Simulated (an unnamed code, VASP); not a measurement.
Two plane-wave programs on Nb

File INCAR:

```
SYSTEM = Nb
PREC = Accurate
ENCUT = 520
EDIFF = 1E-6
ISMEAR = -1
SIGMA = 0.05
LREAL = .False.
LASPH = .True.
NELM = 150
ALGO = Normal
ISIF = 2
LWAVE = .False.
LCHARG = .False.
ISPIN = 2
MAGMOM = 1
LORBIT = 11
LMAXMIX = 4
GGA = RE
NBANDS = 16
```

Contents of KPOINTS:

```
Automatic mesh
0
Gamma
  22 22 22
  0 0 0
```

Contents of POSCAR:

```
Nb
1.0
   -1.7034721094      1.7034721094      1.7034721094
    1.7034721094     -1.7034721094      1.7034721094
    1.7034721094      1.7034721094     -1.7034721094
Nb
1
Direct
    0.0000000000      0.0000000000      0.0000000000
```

Input for the unnamed code:

```yaml
crystal:
  lattice:
    - [-1.7034721094, 1.7034721094, 1.7034721094]
    - [1.7034721094, -1.7034721094, 1.7034721094]
    - [1.7034721094, 1.7034721094, -1.7034721094]
  atoms:
    - { symbol: Nb, position: [0.0, 0.0, 0.0], spin: 1.0 }
hamiltonian:
  xc: revpbe
  pseudopotentials:
    kind: paw
    paw:
      Nb: "pseudopotentials/Nb.paw"
basis:
  ecutwfc: 420
  fft_grid_basis: typed
kpoints:
  mp_grid: { grid: [22, 22, 22], shift: [0, 0, 0] }
magnetization:
  spin_polarized: true
scf:
  occupations: { method: fermi_dirac, width: 0.05 }
output:
  stress: true
```

Alike in both runs: task single point; functional revPBE; k mesh 22 × 22 × 22; occupations fermi-dirac, width 0.05 eV; collinear spin.

|  | VASP | unnamed code |
| --- | --- | --- |
| version | VASP 6.6.1 | unnamed code |
| potentials or method | VASP PAW PBE potentials, release 64 (Nb_sv) | plane waves (420 eV) with PAW, scalar-relativistic |
| plane-wave cutoff (eV) | 520 | 420 |
| valence electrons in the cell | 13 | 13 |

The unnamed code gave:

* pressure (GPa): -10.6
* net moment per atom (μB): 0.00

Q: What did VASP give for the same quantities?

A: Pressure (GPa): -10.9; net moment per atom (μB): 0.00.

VASP's potentials were made for PBE, not for revPBE. The unnamed code's warnings: seeded moment not kept.
